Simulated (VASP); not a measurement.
# Ta6Mo (Fm-3m) in VASP: notebook

The runs below take Ta6Mo through single point, with PBE.

Program: VASP 6.6.1. These are calculated values, not measurements. Logs are shortened: lines on timing, memory, paths and dates and some standing lists are left out, and cuts for length are marked.

## (1) The cell of the first run

Symmetry: Fm-3m, No. 225, cubic system. The conventional cell has a = 8.925 Å, b = 8.925 Å, c = 8.925 Å, α = 90.00°, β = 90.00°, γ = 90.00°. Ta (site symmetry 4mm) has 1 Mo at 2.49 Å and 4 Ta at 2.78 Å within 3.3 Å. Within 3.3 Å of Mo (site symmetry m-3m) lie 6 Ta at 2.49 Å.

The cell was generated, and may not be a known phase.

## (2) Single point, PBE

Contents of INCAR:

```
SYSTEM = Ta6Mo
PREC = Accurate ; ENCUT = 500
EDIFF = 1E-6 ; ISMEAR = 0
SIGMA = 0.2 ; LREAL = .False.
LASPH = .True. ; NELM = 120
ALGO = Normal ; ISIF = 2
LWAVE = .False. ; LCHARG = .False.
GGA = PE ; NBANDS = 49
GGA_COMPAT = .False.
```

Contents of KPOINTS:

```
regular mesh
0
Gamma
  4 4 4
  0 0 0
```

Contents of POSCAR:

```
Ta6Mo
1.0
    0.0000000000      4.4623096531      4.4623096531
    4.4623096531      0.0000000000      4.4623096531
    4.4623096531      4.4623096531      0.0000000000
Ta Mo
6 1
Direct
    0.7205935373      0.2794064627      0.2794064627
    0.2794064627      0.7205935373      0.7205935373
    0.2794064627      0.7205935373      0.2794064627
    0.7205935373      0.2794064627      0.7205935373
    0.2794064627      0.2794064627      0.7205935373
    0.7205935373      0.7205935373      0.2794064627
    0.0000000000      0.0000000000      0.0000000000
```

Potentials or basis: VASP PAW PBE potentials, release 64 (Ta_pv, Mo_sv).

Started as:

```
cat potpaw_PBE.64/Ta_pv/POTCAR potpaw_PBE.64/Mo_sv/POTCAR > POTCAR
mpirun -np 1 vasp_std > vasp.out
```

OUTCAR:

```text
SYSTEM = Ta6Mo
   PREC = Accurate
   ENCUT = 500
   EDIFF = 1E-6
   ISMEAR = 0
   LREAL = .False.
   LASPH = .True.
   NELM = 120
   ISIF = 2
   GGA = PE

 ion  position               nearest neighbor table
   1  0.721  0.279  0.279-   7 2.49   4 2.78   5 2.78   6 2.78   3 2.78   3 3.53   5 3.53   4 3.53
                             6 3.53
   2  0.279  0.721  0.721-   7 2.49   4 2.78   5 2.78   6 2.78   3 2.78   3 3.53   5 3.53   4 3.53
                             6 3.53
   3  0.279  0.721  0.279-   7 2.49   2 2.78   5 2.78   6 2.78   1 2.78   5 3.53   2 3.53   1 3.53
                             6 3.53
   4  0.721  0.279  0.721-   7 2.49   2 2.78   5 2.78   6 2.78   1 2.78   1 3.53   5 3.53   2 3.53
                             6 3.53
   5  0.279  0.279  0.721-   7 2.49   2 2.78   3 2.78   4 2.78   1 2.78   3 3.53   2 3.53   1 3.53
                             4 3.53
   6  0.721  0.721  0.279-   7 2.49   2 2.78   3 2.78   4 2.78   1 2.78   2 3.53   1 3.53   4 3.53
                             3 3.53
   7  0.000  0.000  0.000-   1 2.49   2 2.49   3 2.49   4 2.49   5 2.49   6 2.49

  LATTYP: Found a face centered cubic cell.
 ALAT       =     8.9246193062

  Lattice vectors:

 A1 = (   0.0000000000,   4.4623096531,   4.4623096531)
 A2 = (   4.4623096531,   0.0000000000,   4.4623096531)
 A3 = (   4.4623096531,   4.4623096531,   0.0000000000)

Analysis of symmetry for initial positions (statically):
=====================================================================
 Subroutine PRICEL returns:
 Original cell was already a primitive cell.

 Routine SETGRP: Setting up the symmetry group for a
 face centered cubic supercell.

 Subroutine GETGRP returns: Found 48 space group operations
 (whereof 48 operations were pure point group operations)
 out of a pool of 48 trial point group operations.

The static configuration has the point symmetry O_h .

Analysis of symmetry for dynamics (positions and initial velocities):
=====================================================================
 Subroutine PRICEL returns:
 Original cell was already a primitive cell.

 Routine SETGRP: Setting up the symmetry group for a
 face centered cubic supercell.

 Subroutine GETGRP returns: Found 48 space group operations
 (whereof 48 operations were pure point group operations)
 out of a pool of 48 trial point group operations.

The dynamic configuration has the point symmetry O_h .

 Subroutine INISYM returns: Found 48 space group operations
 (whereof 48 operations are pure point group operations),
 and found     1 'primitive' translations

----------------------------------------------------------------------------------------

                                     Primitive cell

  volume of cell :     177.7089

  direct lattice vectors                    reciprocal lattice vectors
     0.000000000  4.462309653  4.462309653    -0.112049597  0.112049597  0.112049597
     4.462309653  0.000000000  4.462309653     0.112049597 -0.112049597  0.112049597
     4.462309653  4.462309653  0.000000000     0.112049597  0.112049597 -0.112049597

  length of vectors
     6.310658831  6.310658831  6.310658831     0.194075596  0.194075596  0.194075596

  position of ions in fractional coordinates (direct lattice)
     0.720593537  0.279406463  0.279406463
     0.279406463  0.720593537  0.720593537
     0.279406463  0.720593537  0.279406463
     0.720593537  0.279406463  0.720593537
     0.279406463  0.279406463  0.720593537
     0.720593537  0.720593537  0.279406463
     0.000000000  0.000000000  0.000000000

  ion indices of the primitive-cell ions
   primitive index   ion index
                 1           1
                 2           2
                 3           3
                 4           4
                 5           5
                 6           6
                 7           7

----------------------------------------------------------------------------------------

 KPOINTS: regular mesh

Automatic generation of k-mesh.
 Grid dimensions read from file:
 generate k-points for:    4    4    4

 Generating k-lattice:

  Cartesian coordinates                     Fractional coordinates (reciprocal lattice)
    -0.028012399  0.028012399  0.028012399     0.250000000  0.000000000  0.000000000
     0.028012399 -0.028012399  0.028012399     0.000000000  0.250000000  0.000000000
     0.028012399  0.028012399 -0.028012399     0.000000000  0.000000000  0.250000000

  Length of vectors
     0.048518899  0.048518899  0.048518899

  Shift w.r.t. Gamma in fractional coordinates (k-lattice)
     0.000000000  0.000000000  0.000000000

 Subroutine IBZKPT returns following result:
 ===========================================

 Found      8 irreducible k-points:

 Following reciprocal coordinates:
            Coordinates               Weight
  0.000000  0.000000  0.000000      1.000000
  0.250000  0.000000  0.000000      8.000000
  0.500000  0.000000  0.000000      4.000000
  0.250000  0.250000  0.000000      6.000000
  0.500000  0.250000  0.000000     24.000000
 -0.250000  0.250000  0.000000     12.000000
  0.500000  0.500000  0.000000      3.000000
 -0.250000  0.500000  0.250000      6.000000
   k-points           NKPTS =      8   k-points in BZ     NKDIM =      8   number of bands    NBANDS=     49
   number of dos      NEDOS =    301   number of ions     NIONS =      7
   total plane-waves  NPLWV = 110592
   dimension x,y,z NGX =    48 NGY =   48 NGZ =   48
   dimension x,y,z NGXF=    96 NGYF=   96 NGZF=   96
   ions per type =               6   1
   NGX,Y,Z   is equivalent  to a cutoff of  12.64, 12.64, 12.64 a.u.
   NGXF,Y,Z  is equivalent  to a cutoff of  25.29, 25.29, 25.29 a.u.
 SYSTEM =  Ta6Mo
   PREC   = accura    normal or accurate (medium, high low for compatibility)
   ISTART =      0    job   : 0-new  1-cont  2-samecut
   ICHARG =      2    charge: 1-file 2-atom 10-const
   ISPIN  =      1    spin polarized calculation?
   LNONCOLLINEAR =      F non collinear calculations
   LSORBIT =      F    spin-orbit coupling
   LASPH  =      T    aspherical Exc in radial PAW
   ENCUT  =  500.0 eV  36.75 Ry    6.06 a.u.  11.51 11.51 11.51*2*pi/ulx,y,z
   NELM   =    120;   NELMIN=  2; NELMDL= -5     # of ELM steps
   EDIFF  = 0.1E-05   stopping-criterion for ELM
   LREAL  =      F    real-space projection
   EDIFFG = 0.1E-04   stopping-criterion for IOM
   NSW    =      0    number of steps for IOM
   IBRION =     -1    ionic relax: 0-MD 1-quasi-New 2-CG
   NFREE  =      0    steps in history (QN), initial steepest desc. (CG)
   ISIF   =      2    stress and relaxation
   ISYM   =      2    0-nonsym 1-usesym 2-fastsym
   POTIM  = 0.5000    time-step for ionic-motion
   TEBEG  =    0.0;   TEEND  =   0.0 temperature during run
   PSTRESS=    0.0 pullay stress
   NELECT =      80.0000    total number of electrons
   NUPDOWN=      -1.0000    fix difference up-down
   EMIN   =  10.00;   EMAX   =-10.00  energy-range for DOS
   EFERMI =   0.00;   METHOD = LEGACY
   ISMEAR =     0;   SIGMA  =   0.20  broadening in eV -4-tet -1-fermi 0-gaus
   EFERMI_NEDOS =   21; number of points for ismear=-14 and -15
   IALGO  =     38    algorithm
   IMIX   =      4    mixing-type and parameters
     AMIX     =   0.40;   BMIX     =  1.00
     AMIX_MAG =   1.60;   BMIX_MAG =  1.00
  volume/ion in A,a.u.               =      25.39       171.32
  Fermi-wavevector in a.u.,A,eV,Ry     =   1.254686  2.371013 21.418801  1.574237
  Thomas-Fermi vector in A             =   2.388479
   LORBIT       =      0    0 simple, 1 ext, 2 COOP (PROOUT), +10 PAW based schemes
   GGA     = PE    functional components
   LHFCALC =     F    Hartree Fock is set to
   AEXX    =    0.0000 exact exchange contribution
   IVDW    =     0    specifies the selected vdW correction
   LEPSILON=     F    determine dielectric tensor
   LRPA    =     F    only Hartree local field effects (RPA)
 non-spin polarized calculation
 Gauss-broadening in eV      SIGMA  =   0.20
  energy-cutoff  :      500.00
  volume of cell :      177.71
 maximum number of plane-waves:      4573
 NGX is ok and might be reduce to    48

 number of electron      80.0000004 magnetization

 Free energy of the ion-electron system (eV)
  ---------------------------------------------------
  ext. energy  EPLUGINS =         0.00000000
  ---------------------------------------------------
  free energy    TOTEN  =       -70.36300732 eV

  energy without entropy =      -70.16508891  energy(sigma->0) =      -70.26404812

 E-fermi :   3.3212     XC(G=0): -10.4946

 val. band max:        3.3100132115   @ k =  -0.2500   0.2500   0.0000
 cond. band min:       3.3231491433   @ k =   0.5000   0.5000   0.0000
 fundamental gap:      0.0131359318
 Fermi energy:         3.3211914969

 k-point     1 :       0.0000    0.0000    0.0000
  band No.  band energies     occupation
      1     -56.3019      2.00000
      2     -31.6794      2.00000
      3     -31.6794      2.00000
      4     -31.6794      2.00000
      5     -31.4547      2.00000
      6     -31.1700      2.00000
[... 41 lines left out ...]
     48       6.1052      0.00000
     49       6.8508      0.00000

 k-point     2 :       0.2500    0.0000    0.0000
  band No.  band energies     occupation
      1     -56.3018      2.00000
      2     -31.8109      2.00000
      3     -31.5897      2.00000
      4     -31.5897      2.00000
      5     -31.3077      2.00000
      6     -31.1598      2.00000
[... 41 lines left out ...]
     48       5.7704      0.00000
     49       5.9833      0.00000

 k-point     3 :       0.5000    0.0000    0.0000
  band No.  band energies     occupation
      1     -56.3018      2.00000
      2     -31.8868      2.00000
      3     -31.4266      2.00000
      4     -31.4266      2.00000
      5     -31.2333      2.00000
      6     -31.1962      2.00000
[... 249 lines left out ...]
     48       4.9745      0.00000
     49       5.4770      0.00000

 k-point     8 :      -0.2500    0.5000    0.2500
  band No.  band energies     occupation
      1     -56.3018      2.00000
      2     -31.7033      2.00000
      3     -31.5903      2.00000
      4     -31.5903      2.00000
      5     -31.2059      2.00000
      6     -31.1470      2.00000
[... 41 lines left out ...]
     48       4.9495      0.00000
     49       5.2939      0.00000

------------------------ aborting loop because EDIFF is reached ----------------------------------------

  FORCE on cell =-STRESS in cart. coord.  units (eV):
  Direction    XX          YY          ZZ          XY          YZ          ZX
  --------------------------------------------------------------------------------------
  -------------------------------------------------------------------------------------
  Total        0.2110633      0.2110633      0.2110633     -0.0000000     -0.0000000      0.0000000
  in kB        1.9028925      1.9028925      1.9028925     -0.0000000     -0.0000000      0.0000000
  external PRESSURE =       1.9028925 kB  Pullay stress =       0.0000000 kB

 VOLUME and BASIS-vectors are now :
 -----------------------------------------------------------------------------
  energy-cutoff  :      500.00
  volume of cell :      177.71
      direct lattice vectors                 reciprocal lattice vectors
     0.000000000  4.462309653  4.462309653    -0.112049597  0.112049597  0.112049597
     4.462309653  0.000000000  4.462309653     0.112049597 -0.112049597  0.112049597
     4.462309653  4.462309653  0.000000000     0.112049597  0.112049597 -0.112049597

 POSITION                                       TOTAL-FORCE (eV/Angst)
 -----------------------------------------------------------------------------------
      2.49360      4.46231      4.46231         0.039865     -0.000000     -0.000000
      6.43102      4.46231      4.46231        -0.039865     -0.000000     -0.000000
      4.46231      2.49360      4.46231        -0.000000      0.039865     -0.000000
      4.46231      6.43102      4.46231        -0.000000     -0.039865     -0.000000
      4.46231      4.46231      2.49360        -0.000000     -0.000000      0.039865
      4.46231      4.46231      6.43102        -0.000000     -0.000000     -0.039865
      0.00000      0.00000      0.00000        -0.000000      0.000000      0.000000
 -----------------------------------------------------------------------------------
    total drift:                               -0.000000     -0.000000      0.000000

  FREE ENERGIE OF THE ION-ELECTRON SYSTEM (eV)
  ---------------------------------------------------
  free  energy   TOTEN  =       -70.3630073189 eV

  energy  without entropy=      -70.1650889112  energy(sigma->0) =      -70.26404812
```

Run time: 99 s. Hardware: 1 thread of Intel Xeon 8481C, shared host; peak memory 0.35 GiB.

What came out:

```yaml
Free_energy: -70.3630 eV
Pressure: 0.2 GPa
Largest_force: 0.040 eV/Å
Band_gap_on_the_k_mesh: zero (bands 40 and 41 overlap by 0.57 eV)
```

Forces in eV/Å, atoms in the order of the input:
```
Ta   0.040  0.000  0.000
Ta  -0.040  0.000  0.000
Ta   0.000  0.040  0.000
Ta   0.000 -0.040  0.000
Ta   0.000  0.000  0.040
Ta   0.000  0.000 -0.040
Mo   0.000  0.000  0.000
```

Caveat: spin-orbit coupling is left out, which moves the levels of the heavy elements.

## (3) Single point, PBE

This run uses another cell than the first one, of 19.84 Å³/atom.

Contents of INCAR:

```
SYSTEM = Ta6Mo
PREC = Accurate
ENCUT = 500
EDIFF = 1E-6
ISMEAR = 0
SIGMA = 0.1
LREAL = .FALSE.
LASPH = .TRUE.
NELM = 120
ALGO = Normal
ISIF = 2
LWAVE = .FALSE.
LCHARG = .FALSE.
GGA = PE
NBANDS = 49
GGA_COMPAT = .FALSE.
```

Contents of KPOINTS:

```
regular mesh
0
G
  4 4 4
  0 0 0
```

Contents of POSCAR:

```
Ta6Mo
1.0
    0.0000000000      4.1105674116      4.1105674116
    4.1105674116      0.0000000000      4.1105674116
    4.1105674116      4.1105674116      0.0000000000
Ta Mo
6 1
Direct
    0.5000000000      0.0000000000      0.0000000000
    0.0000000000      0.5000000000      0.5000000000
    0.0000000000      0.5000000000      0.0000000000
    0.5000000000      0.0000000000      0.5000000000
    0.0000000000      0.0000000000      0.5000000000
    0.5000000000      0.5000000000      0.0000000000
    0.5000000000      0.5000000000      0.5000000000
```

Potentials or basis: VASP PAW PBE potentials, release 64 (Ta_pv, Mo_sv).

Started as:

```
cat potpaw_PBE.64/Ta_pv/POTCAR potpaw_PBE.64/Mo_sv/POTCAR > POTCAR
mpirun -np 1 vasp_std > vasp.out
```

Run time: 64 s. Hardware: 1 thread of Intel Xeon 8481C, shared host; peak memory 0.26 GiB.

It converged, with:

```yaml
Free_energy: -77.5323 eV
Pressure: -0.1 GPa
Band_gap_on_the_k_mesh: zero (bands 40 and 41 overlap by 1.71 eV)
```

Levels at points of the mesh, in eV from the Fermi level:
```tsv
k point	band 36	band 37	band 38	band 39	band 40	band 41	band 42	band 43	band 44	band 45
(0.00, 0.00, 0.00)	-0.13	0.15	0.15	0.15	0.97	1.20	1.20	1.36	1.36	1.36
(0.50, 0.00, 0.00)	-1.03	-1.03	-0.56	-0.20	-0.03	-0.03	-0.02	-0.02	0.45	0.45
(0.50, 0.50, 0.00)	-1.10	-1.10	-1.07	-0.91	-0.91	-0.74	0.24	0.24	0.90	1.39
```

Caveat: spin-orbit coupling is left out, which moves the levels of the heavy elements.

## (4) Single point, PBE

This run uses another cell than the first one, of 19.84 Å³/atom.

Contents of INCAR:

```
SYSTEM = Ta6Mo
ALGO     = Normal         ! electronic algorithm
EDIFF    = 1E-6           ! SCF threshold, eV
ENCUT    = 500            ! plane-wave cutoff, eV
GGA      = PE             ! functional
GGA_COMPAT= .False.      
ISIF     = 2              ! what is computed and relaxed
ISMEAR   = 0              ! smearing method
LASPH    = .True.         ! aspherical terms in the spheres
LCHARG   = .False.        ! write CHGCAR
LREAL    = .False.        ! projectors in reciprocal space
LWAVE    = .False.        ! write WAVECAR
NBANDS   = 49             ! bands
NELM     = 120            ! most SCF steps
PREC     = Accurate       ! precision mode
SIGMA    = 0.2            ! smearing width, eV
```

Contents of KPOINTS:

```
k-points
0
Gamma
  4 4 4
  0 0 0
```

POSCAR is that of step 3.

Started as:

```
cat potpaw_PBE.64/Ta_pv/POTCAR potpaw_PBE.64/Mo_sv/POTCAR > POTCAR
mpirun -np 1 vasp_std > vasp.out
```

It took 62 s on 1 thread of Intel Xeon 8481C, shared host; peak memory 0.26 GiB.

Results (log left out):

| Quantity | Value |
| --- | --- |
| Free energy | -77.6217 eV |
| Pressure | 0.1 GPa |
| Band gap on the k mesh | zero (bands 40 and 41 overlap by 1.70 eV) |

Levels at points of the mesh, in eV from the Fermi level:
| k point | band 36 | band 37 | band 38 | band 39 | band 40 | band 41 | band 42 | band 43 | band 44 | band 45 |
| --- | --- | --- | --- | --- | --- | --- | --- | --- | --- | --- |
| (0.00, 0.00, 0.00) | -0.12 | 0.16 | 0.16 | 0.16 | 0.98 | 1.21 | 1.21 | 1.37 | 1.37 | 1.37 |
| (0.50, 0.00, 0.00) | -1.02 | -1.01 | -0.55 | -0.18 | -0.01 | -0.01 | -0.01 | -0.01 | 0.47 | 0.47 |
| (0.50, 0.50, 0.00) | -1.09 | -1.09 | -1.06 | -0.90 | -0.90 | -0.73 | 0.25 | 0.25 | 0.91 | 1.40 |

Caveat: spin-orbit coupling is left out, which moves the levels of the heavy elements.

## (5) Overview

| cell | smearing | gap on the mesh (eV) | pressure (GPa) |
| --- | --- | --- | --- |
| a = 6.311 Å, angles 60.0°, 7 atoms, atomic positions A | gaussian 0.2 eV | none | 0.2 |
| a = 5.813 Å, angles 60.0°, 7 atoms, atomic positions B | gaussian 0.1 eV | none | -0.1 |
| a = 5.813 Å, angles 60.0°, 7 atoms, atomic positions B | gaussian 0.2 eV | none | 0.1 |

Alike in all rows: task single point; level PBE; potentials or basis VASP PAW PBE potentials, release 64 (Ta_pv, Mo_sv); no spin polarisation; k mesh 4 × 4 × 4; cutoff (eV) 500.

Caveats: spin-orbit coupling is left out, which moves the levels of the heavy elements.

Absolute energies hang on the potentials; compare differences alone.

The gap in the log of VASP goes by the Fermi energy; the results here count the filled bands.